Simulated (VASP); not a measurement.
Ti: single point with LDA

Crystal: Ti.

```
CELL_PARAMETERS angstrom
0.00000 1.97330 2.30284
1.97330 0.00000 2.30284
1.97330 1.97330 0.00000
ATOMIC_POSITIONS crystal
Ti 0.00000 0.00000 0.00000
```

```
Program             : VASP 6.6.1
Task                : single point
Functional          : LDA
Potentials or basis : VASP PAW LDA potentials, release 64 (Ti_sv)
Cutoff              : 520 eV
k mesh              : 22 × 22 × 22
Occupations         : gaussian, width 0.15 eV
Spin                : no spin polarisation
```

```
Pressure               : -11.6 GPa
Band gap on the k mesh : zero (bands 6 and 7 overlap by 1.24 eV)
```

Stress tensor (GPa, compression positive):
```
-10.25   0.00   0.00
  0.00 -10.25   0.00
  0.00   0.00 -14.41
```

Levels at points of the mesh, in eV from the Fermi level:
```
           k point  band 3  band 4  band 5  band 6  band 7  band 8  band 9  band 10
(0.00, 0.00, 0.00)  -32.25  -32.25   -5.86    0.11    1.40    1.40    1.57     3.06
(0.50, 0.00, 0.00)  -32.41  -32.26   -2.43    0.20    0.80    1.39    3.27     3.64
(0.50, 0.50, 0.00)  -32.37  -32.37   -2.50   -1.44    1.23    3.57    3.68     3.68
(0.50, 0.00, 0.50)  -32.65  -32.44   -2.38   -1.52    3.19    3.27    3.83     4.25
```

Run time: 2 min on 1 thread of Intel(R) Xeon(R) Platinum 8559C (Emerald Rapids), on a shared host, peak memory 0.27 GiB.

Caveat: the cell stands under tension.
